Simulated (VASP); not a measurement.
Crystal: TbO.

```
CELL_PARAMETERS angstrom
2.19981 -5.14416 0.00000
2.19981 5.14416 0.00000
0.00000 0.00000 3.76137
ATOMIC_POSITIONS crystal
Tb 0.13826 0.86174 0.75000
Tb 0.86174 0.13826 0.25000
O 0.43065 0.56935 0.75000
O 0.56935 0.43065 0.25000
```

The cell was generated, and may not be a known phase.

- Program: VASP 6.6.1
- Task: relaxation of cell and atoms
- Functional: PBE
- Potentials or basis: VASP PAW PBE potentials, release 64 (Tb_3, O), 4f in core
- Cutoff: 600 eV
- k mesh: 4 × 4 × 4
- Occupations: gaussian, width 0.1 eV
- Spin: no spin polarisation

At the start: pressure -16.9 GPa; volume 21.28 Å³/atom.

Task: How do energy, volume and symmetry change on relaxing?

Result: Over 55 steps the energy falls by 1874.5 meV/atom and the volume is 17.41 Å³/atom (-18.2 %); space group Cmcm (No. 63, to 0.1 Å) before and after.

The path:
```tsv
step	energy change (eV)	largest force (eV/Å)	pressure (GPa)	volume (Å³)
1	0.0000	3.1769	-16.85	85.13
3	-5.6007	2.4950	4.60	54.69
5	-6.1338	0.8879	0.72	55.89
7	-6.1873	0.9077	-1.14	56.80
9	-6.4082	0.4513	4.99	55.89
11	-6.4138	0.3147	6.57	55.70
13	-6.5211	0.1219	-0.22	60.14
15	-6.5506	0.1962	0.06	61.07
17	-6.5594	0.4079	4.86	63.35
19	-6.5975	0.3848	1.98	63.33
21	-6.6502	0.7178	-1.31	68.53
23	-6.6778	0.7410	-2.82	70.91
25	-6.6996	0.7003	-2.93	72.30
27	-6.7112	0.7399	-3.18	75.53
29	-6.7538	0.7786	-2.07	73.52
31	-6.9608	0.9377	6.73	68.56
33	-6.9608	0.8809	10.32	66.86
35	-7.0151	0.7927	10.51	66.53
37	-7.1645	0.9032	10.98	65.05
39	-7.1701	0.7683	11.36	64.74
41	-7.3781	0.2462	2.69	68.31
43	-7.3995	0.3055	-0.97	70.19
45	-7.4171	0.2308	-0.65	70.07
47	-7.4775	0.3285	-0.41	70.43
49	-7.4783	0.2989	-0.47	70.39
51	-7.4958	0.1250	0.42	69.58
53	-7.4971	0.0819	0.63	69.36
55	-7.4981	0.0106	-0.11	69.64
```

Final structure:
```xyz
4
Lattice="1.6375 -6.5289 0.0000 1.6375 6.5289 0.0000 0.0000 0.0000 3.2569" Properties=species:S:1:pos:R:3 pbc="T T T"
Tb    1.6375    4.7192    2.4427
Tb    1.6375   -4.7192    0.8142
O     1.6375    2.3499    2.4427
O     1.6375   -2.3499    0.8142
```

Caveat: the k points lie up to 0.49 Å⁻¹ apart in the final cell, too coarse for converged energies and pressures of a metal; the volume moved by over 15 % at a fixed basis, so the end points are rough; the run has no spin polarisation.

Time and hardware: the PBE cell relaxation behind this (4 atoms in its input) needed 27 min of wall time on one MPI rank of AMD EPYC 9R45 (Zen 5). The command was `mpirun -np 1 vasp_std > vasp.out`. The host was shared with other jobs, which can slow a run.
